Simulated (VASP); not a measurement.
# H14SO6 in VASP: a series of runs

The runs below take H14SO6 through single point, with LDA.

All numbers are computed with VASP 6.6.1; they aren't measurements. Logs are shortened: lines on timing, memory, paths and dates and some standing lists are left out, and cuts for length are marked.

## (1) The cell of the first run

The cell holds a disordered packing, 21 atoms: a = 6.214 Å, b = 6.214 Å, c = 6.214 Å, α = 90.00°, β = 90.00°, γ = 90.00°.

## (2) Single point, LDA

INCAR reads:

```
PREC = Accurate ; ENCUT = 520
EDIFF = 1E-7 ; ISMEAR = -1
SIGMA = 0.02 ; LREAL = Auto
LASPH = True ; NELM = 80
ALGO = Normal ; ISIF = 2
LWAVE = False ; LCHARG = True
LELF = True ; LVHAR = True
NBANDS = 44
```

KPOINTS reads:

```
regular mesh
0
Gamma
  1 1 1
```

POSCAR reads:

```
H14SO6
1.0
    6.2144650000      0.0000000000      0.0000000000
    0.0000000000      6.2144650000      0.0000000000
    0.0000000000      0.0000000000      6.2144650000
O H S
6 14 1
Direct
    0.3811841153      0.6925363640      0.4048330177
    0.3465219337      0.5078590940      0.9626095911
    0.5103440189      0.8758988266      0.8838127438
    0.0400710491      0.5211962771      0.2405479542
    0.6351918928      0.0300238838      0.5051688887
    0.8299448455      0.8572168479      0.1717066041
    0.4389527415      0.8381837148      0.4358302958
    0.4464424294      0.6451850814      0.2687006333
    0.4295433870      0.3933799869      0.8946480068
    0.4077685359      0.6537702310      0.9090977551
    0.6320484209      0.8798688980      0.9885473931
    0.5704091933      0.9226947533      0.7415376932
    0.1481081974      0.5911871593      0.3397234646
    0.1373291831      0.4917064333      0.1147296009
    0.6795784545      0.1798783552      0.5289848340
    0.7305219645     -0.0325546009      0.3884246027
    0.9410369734      0.9542551406      0.1184493983
    0.9131925460      0.7083461958      0.1978340668
    0.7826925479      0.5853307098      0.8578111545
    1.0420443222      0.4839230266      0.7108291430
    0.8311874475      0.5188545215      0.6553394585
```

Potentials or basis: VASP PAW LDA potentials, release 64 (O, H, S).

Command:

```console
> cat potpaw_LDA.64/O/POTCAR potpaw_LDA.64/H/POTCAR potpaw_LDA.64/S/POTCAR > POTCAR
> mpirun -np 1 vasp_gam > vasp.out
```

OUTCAR:

```text
PREC = Accurate
   ENCUT = 520
   EDIFF = 1E-7
   ISMEAR = -1
   LREAL = Auto
   LASPH = True
   NELM = 80
   ISIF = 2

 ion  position               nearest neighbor table
   1  0.381  0.693  0.405-   8 0.98   7 0.99
   2  0.347  0.508  0.963-   9 0.98  10 1.04
   3  0.510  0.876  0.884-  11 1.00  12 1.00
   4  0.040  0.521  0.241-  14 1.01  13 1.01
   5  0.635  0.030  0.505-  15 0.98  16 1.01
   6  0.830  0.857  0.172-  17 0.97  18 1.07
   7  0.439  0.838  0.436-   1 0.99
   8  0.446  0.645  0.269-   1 0.98
   9  0.430  0.393  0.895-   2 0.98
  10  0.408  0.654  0.909-   2 1.04
  11  0.632  0.880  0.989-   3 1.00
  12  0.570  0.923  0.742-   3 1.00
  13  0.148  0.591  0.340-   4 1.01
  14  0.137  0.492  0.115-   4 1.01
  15  0.680  0.180  0.529-   5 0.98
  16  0.731  0.967  0.388-   5 1.01
  17  0.941  0.954  0.118-   6 0.97
  18  0.913  0.708  0.198-   6 1.07
  19  0.783  0.585  0.858-  21 1.36
  20  0.042  0.484  0.711-  21 1.37
  21  0.831  0.519  0.655-  19 1.36  20 1.37

  LATTYP: Found a simple cubic cell.
 ALAT       =     6.2144650000

  Lattice vectors:

 A1 = (   6.2144650000,   0.0000000000,   0.0000000000)
 A2 = (   0.0000000000,   6.2144650000,   0.0000000000)
 A3 = (   0.0000000000,   0.0000000000,   6.2144650000)

Analysis of symmetry for initial positions (statically):
=====================================================================
 Subroutine PRICEL returns:
 Original cell was already a primitive cell.

 Routine SETGRP: Setting up the symmetry group for a
 simple cubic supercell.

 Subroutine GETGRP returns: Found  1 space group operations
 (whereof  1 operations were pure point group operations)
 out of a pool of 48 trial point group operations.

The static configuration has the point symmetry C_1 .

Analysis of symmetry for dynamics (positions and initial velocities):
=====================================================================
 Subroutine PRICEL returns:
 Original cell was already a primitive cell.

 Routine SETGRP: Setting up the symmetry group for a
 simple cubic supercell.

 Subroutine GETGRP returns: Found  1 space group operations
 (whereof  1 operations were pure point group operations)
 out of a pool of 48 trial point group operations.

The dynamic configuration has the point symmetry C_1 .

 Subroutine INISYM returns: Found  1 space group operations
 (whereof  1 operations are pure point group operations),
[... 112 lines left out ...]
   EDIFFG = 0.1E-05   stopping-criterion for IOM
   NSW    =      0    number of steps for IOM
   IBRION =     -1    ionic relax: 0-MD 1-quasi-New 2-CG
   NFREE  =      0    steps in history (QN), initial steepest desc. (CG)
   ISIF   =      2    stress and relaxation
   ISYM   =      2    0-nonsym 1-usesym 2-fastsym
   POTIM  = 0.5000    time-step for ionic-motion
   TEBEG  =    0.0;   TEEND  =   0.0 temperature during run
   PSTRESS=    0.0 pullay stress
   NELECT =      56.0000    total number of electrons
   NUPDOWN=      -1.0000    fix difference up-down
   EMIN   =  10.00;   EMAX   =-10.00  energy-range for DOS
   EFERMI =   0.00;   METHOD = LEGACY
   ISMEAR =    -1;   SIGMA  =   0.02  broadening in eV -4-tet -1-fermi 0-gaus
   EFERMI_NEDOS =   21; number of points for ismear=-14 and -15
   IALGO  =     38    algorithm
   IMIX   =      4    mixing-type and parameters
     AMIX     =   0.40;   BMIX     =  1.00
     AMIX_MAG =   1.60;   BMIX_MAG =  1.00
  volume/ion in A,a.u.               =      11.43        77.12
  Fermi-wavevector in a.u.,A,eV,Ry     =   1.007861  1.904580 13.820564  1.015783
  Thomas-Fermi vector in A             =   2.140692
   LORBIT       =      0    0 simple, 1 ext, 2 COOP (PROOUT), +10 PAW based schemes
   GGA     = CA    functional components
   LHFCALC =     F    Hartree Fock is set to
   AEXX    =    0.0000 exact exchange contribution
   IVDW    =     0    specifies the selected vdW correction
   LEPSILON=     F    determine dielectric tensor
   LRPA    =     F    only Hartree local field effects (RPA)
 non-spin polarized calculation
  energy-cutoff  :      520.00
  volume of cell :      240.00
 maximum number of plane-waves:      3226
 NGX is ok and might be reduce to    48
   NGX = 23   NGY = 23   NGZ = 23

 number of electron      56.0000001 magnetization

 Free energy of the ion-electron system (eV)
  ---------------------------------------------------
  ext. energy  EPLUGINS =         0.00000000
  ---------------------------------------------------
  free energy    TOTEN  =      -105.26758316 eV

  energy without entropy =     -105.26758316  energy(sigma->0) =     -105.26758316

 E-fermi :  -2.4707     XC(G=0):  -6.9937

 val. band max:       -3.0182937398   @ k =   0.0000   0.0000   0.0000
 cond. band min:       0.8604711518   @ k =   0.0000   0.0000   0.0000
 fundamental gap:      3.8787648917
 Fermi energy:        -2.4707498344

 k-point     1 :       0.0000    0.0000    0.0000
  band No.  band energies     occupation
      1     -22.5094      2.00000
      2     -21.8738      2.00000
      3     -21.7940      2.00000
      4     -21.6978      2.00000
      5     -21.2167      2.00000
      6     -20.9587      2.00000
[... 32 lines left out ...]
     39       6.6476      0.00000
     40       6.9603      0.00000
 [bands above 40 left out]

------------------------ aborting loop because EDIFF is reached ----------------------------------------

  FORCE on cell =-STRESS in cart. coord.  units (eV):
  Direction    XX          YY          ZZ          XY          YZ          ZX
  --------------------------------------------------------------------------------------
  -------------------------------------------------------------------------------------
  Total       -0.5882396     -1.1375508     -0.4060287     -0.6167104     -0.1346896     -0.4275240
  in kB       -3.9269342     -7.5939923     -2.7105417     -4.1169975     -0.8991529     -2.8540386
  external PRESSURE =      -4.7438227 kB  Pullay stress =       0.0000000 kB

 VOLUME and BASIS-vectors are now :
 -----------------------------------------------------------------------------
  energy-cutoff  :      520.00
  volume of cell :      240.00
      direct lattice vectors                 reciprocal lattice vectors
     6.214465000  0.000000000  0.000000000     0.160914898  0.000000000  0.000000000
     0.000000000  6.214465000  0.000000000     0.000000000  0.160914898  0.000000000
     0.000000000  0.000000000  6.214465000     0.000000000  0.000000000  0.160914898

 POSITION                                       TOTAL-FORCE (eV/Angst)
 -----------------------------------------------------------------------------------
      2.36886      4.30374      2.51582        -0.042166     -0.087913     -0.031086
      2.15345      3.15607      5.98210        -0.020628      0.084883     -0.101621
      3.17152      5.44324      5.49242        -0.081374     -0.125461     -0.023439
      0.24902      3.23896      1.49488        -0.068961      0.133593      0.004035
      3.94738      0.18658      3.13935        -0.056148     -0.135610     -0.011260
      5.15766      5.32714      1.06706        -0.103359      0.014562      0.027023
[... 13 lines left out ...]
      0.26128      3.00732      4.41742        -0.272021     -0.024786     -0.063253
      5.16539      3.22440      4.07258         0.228292     -0.022646      0.150587
 -----------------------------------------------------------------------------------
    total drift:                               -0.001362     -0.001560     -0.001458

  FREE ENERGIE OF THE ION-ELECTRON SYSTEM (eV)
  ---------------------------------------------------
  free  energy   TOTEN  =      -105.2675831555 eV

  energy  without entropy=     -105.2675831555  energy(sigma->0) =     -105.26758316
```

Run time: 31 s. Hardware: 1 thread of Intel Xeon 8259CL, shared host; peak memory 0.24 GiB.

What came out:

- Free energy: -105.2676 eV
- Pressure: -0.5 GPa
- Largest force: 0.280 eV/Å

Forces in eV/Å, atoms in the order of the input:
```
O   -0.042 -0.088 -0.031
O   -0.021  0.085 -0.102
O   -0.081 -0.125 -0.023
O   -0.069  0.134  0.004
O   -0.056 -0.136 -0.011
O   -0.103  0.015  0.027
H    0.027  0.097  0.050
H    0.023 -0.006  0.002
H   -0.006 -0.093  0.019
H   -0.021  0.090  0.016
H    0.150 -0.036  0.200
H   -0.004  0.039 -0.165
H    0.033  0.038  0.117
H    0.105 -0.040 -0.154
H    0.004  0.195  0.090
H    0.024 -0.087 -0.070
H    0.089  0.152 -0.048
H    0.008 -0.121  0.065
H   -0.015 -0.065 -0.074
H   -0.272 -0.025 -0.063
S    0.228 -0.023  0.151
```

Stress tensor (GPa, compression positive):
```
-0.39 -0.41 -0.29
-0.41 -0.76 -0.09
-0.29 -0.09 -0.27
```

Levels at points of the mesh, in eV from the Fermi level:
```csv
k point,band 25,band 26,band 27,band 28,band 29,band 30,band 31,band 32
"(0.00, 0.00, 0.00)",-1.78,-1.51,-1.44,-0.55,3.33,5.16,6.10,6.98
```

Caveat: the k points lie up to 1.01 Å⁻¹ apart.

## (3) Single point, LDA

INCAR reads:

```
SYSTEM = H14SO6
  PREC = Accurate
  ENCUT = 520
  EDIFF = 1E-7
  ISMEAR = -1
  SIGMA = 0.02
  LREAL = Auto
  LASPH = .TRUE.
  NELM = 100
  ALGO = Normal
  ISIF = 2
  LWAVE = .FALSE.
  LCHARG = .FALSE.
  GGA = CA
  NBANDS = 44
```

KPOINTS reads:

```
Automatic mesh
0
G
  1 1 1
  0 0 0
```

POSCAR reads:

```
H14SO6
1.0
    6.2144650000      0.0000000000      0.0000000000
    0.0000000000      6.2144650000      0.0000000000
    0.0000000000      0.0000000000      6.2144650000
O H S
6 14 1
Direct
    0.3509714835      0.6905180092      0.4935098999
    0.3086669568      0.3953196293      0.9222032790
    0.5139943664      0.8143420230      0.8462192642
    0.0456515565      0.4941696510      0.2526202980
    0.6065365241      0.0426746309      0.4793815719
    0.8226130487      0.8630670540      0.1560069934
    0.4625015991      0.8022251312      0.5075738619
    0.3539484091      0.6678611916      0.3425073598
    0.3960437463      0.2719944517      0.9119690915
    0.4015470358      0.5109208918      0.8616188200
    0.6112191476      0.8416653726      0.9880174721
    0.5927461173      0.8762942586      0.7236986611
    0.0692899550      0.4888594593      0.4071468743
    0.1767006492      0.4571270415      0.1376626950
    0.6601533680      0.1759121662      0.5163437239
    0.6710312151     -0.0366242307      0.3677709988
    0.9042612679      0.9844612529      0.1315479289
    0.9289777962      0.7350270699      0.1713582746
    0.7744673113      0.4259256428      0.8524305793
    1.0175936303      0.4679887971      0.7009131116
    0.8263140914      0.5338512648      0.6602016425
```

Potentials or basis: VASP PAW LDA potentials, release 64 (O, H, S).

Command:

```console
> cat potpaw_LDA.64/O/POTCAR potpaw_LDA.64/H/POTCAR potpaw_LDA.64/S/POTCAR > POTCAR
> mpirun -np 1 vasp_gam > vasp.out
```

OUTCAR:

```text
SYSTEM = H14SO6
   PREC = Accurate
   ENCUT = 520
   EDIFF = 1E-7
   ISMEAR = -1
   LREAL = Auto
   LASPH = .TRUE.
   NELM = 100
   ISIF = 2
   GGA = CA

 ion  position               nearest neighbor table
   1  0.351  0.691  0.494-   8 0.95   7 0.98
   2  0.309  0.395  0.922-   9 0.94  10 1.00
   3  0.514  0.814  0.846-  12 0.98  11 1.08
   4  0.046  0.494  0.253-  13 0.97  14 1.11
   5  0.607  0.043  0.479-  15 0.92  16 0.94
   6  0.823  0.863  0.156-  17 0.92  18 1.04
   7  0.463  0.802  0.508-   1 0.98
   8  0.354  0.668  0.343-   1 0.95
   9  0.396  0.272  0.912-   2 0.94
  10  0.402  0.511  0.862-   2 1.00
  11  0.611  0.842  0.988-   3 1.08
  12  0.593  0.876  0.724-   3 0.98
  13  0.069  0.489  0.407-   4 0.97
  14  0.177  0.457  0.138-   4 1.11
  15  0.660  0.176  0.516-   5 0.92
  16  0.671  0.963  0.368-   5 0.94
  17  0.904  0.984  0.132-   6 0.92
  18  0.929  0.735  0.171-   6 1.04
  19  0.774  0.426  0.852-  21 1.41
  20  0.018  0.468  0.701-  21 1.28
[... 202 lines left out ...]
 cond. band min:       0.5668682119   @ k =   0.0000   0.0000   0.0000
 fundamental gap:      3.3342218122
 Fermi energy:        -2.2452832860

 k-point     1 :       0.0000    0.0000    0.0000
  band No.  band energies     occupation
      1     -22.8116      2.00000
      2     -22.6924      2.00000
      3     -22.3032      2.00000
      4     -21.5605      2.00000
      5     -20.9865      2.00000
      6     -20.5408      2.00000
[... 32 lines left out ...]
     39       6.3330      0.00000
     40       6.5731      0.00000
 [bands above 40 left out]

------------------------ aborting loop because EDIFF is reached ----------------------------------------

  FORCE on cell =-STRESS in cart. coord.  units (eV):
  Direction    XX          YY          ZZ          XY          YZ          ZX
  --------------------------------------------------------------------------------------
  -------------------------------------------------------------------------------------
  Total        2.6438478      3.1101594     -0.3729296      0.9053846      2.2001608      0.2536465
  in kB       17.6496376     20.7626122     -2.4895804      6.0441110     14.6876992      1.6932776
  external PRESSURE =      11.9742231 kB  Pullay stress =       0.0000000 kB

 VOLUME and BASIS-vectors are now :
 -----------------------------------------------------------------------------
  energy-cutoff  :      520.00
  volume of cell :      240.00
      direct lattice vectors                 reciprocal lattice vectors
     6.214465000  0.000000000  0.000000000     0.160914898  0.000000000  0.000000000
     0.000000000  6.214465000  0.000000000     0.000000000  0.160914898  0.000000000
     0.000000000  0.000000000  6.214465000     0.000000000  0.000000000  0.160914898

 POSITION                                       TOTAL-FORCE (eV/Angst)
 -----------------------------------------------------------------------------------
      2.18110      4.29120      3.06690         0.243597      0.016678      0.796733
      1.91820      2.45670      5.73100        -0.851624      1.790433      0.300281
      3.19420      5.06070      5.25880         0.787602      0.192117      3.181898
      0.28370      3.07100      1.56990         1.016007      0.111808     -2.949733
      3.76930      0.26520      2.97910        -3.014521     -2.232018      1.618163
      5.11210      5.36350      0.96950        -1.273949     -3.205979      0.649103
[... 13 lines left out ...]
      0.10933      2.90830      4.35580         2.417279     -0.659174      0.216568
      5.13510      3.31760      4.10280        -2.346392     -0.290739      0.969952
 -----------------------------------------------------------------------------------
    total drift:                               -0.011489     -0.001736     -0.000979

  FREE ENERGIE OF THE ION-ELECTRON SYSTEM (eV)
  ---------------------------------------------------
  free  energy   TOTEN  =      -103.1058625758 eV

  energy  without entropy=     -103.1058625758  energy(sigma->0) =     -103.10586258
```

stdout:

```text
POSCAR found type information on POSCAR O H S
 POSCAR found :  3 types and      21 ions
 scaLAPACK will be used
 LDA part: xc-table for (Slater(with rela. corr.)+CA(PZ))
 , standard interpolation
 POSCAR, INCAR and KPOINTS ok, starting setup
 FFT: planning ... GRIDC
 FFT: planning ... GRID_SOFT
 FFT: planning ... GRID
 WAVECAR not read
 entering main loop
```

It took 30 s on 1 thread of Intel Xeon 8259CL, shared host; peak memory 0.24 GiB.

What came out:

```yaml
Free_energy: -103.1059 eV
Pressure: 1.2 GPa
Largest_force: 4.085 eV/Å
```

Forces on the atoms (eV/Å):
```
O    0.244  0.017  0.797
O   -0.852  1.790  0.300
O    0.788  0.192  3.182
O    1.016  0.112 -2.950
O   -3.015 -2.232  1.618
O   -1.274 -3.206  0.649
H   -0.531  0.259  0.429
H   -0.393 -0.525 -1.554
H    0.804 -2.027  0.023
H   -0.328  0.829 -0.062
H   -0.831 -0.487 -2.433
H    0.227  0.373  0.121
H    0.875 -0.162 -0.219
H   -1.542  0.145  1.774
H    1.638  3.018  0.414
H    1.977 -0.649 -2.119
H    1.814  2.685 -0.608
H   -0.672  0.072  0.315
H   -0.018  0.747 -0.865
H    2.417 -0.659  0.217
S   -2.346 -0.291  0.970
```

Caveat: the k points lie up to 1.01 Å⁻¹ apart.
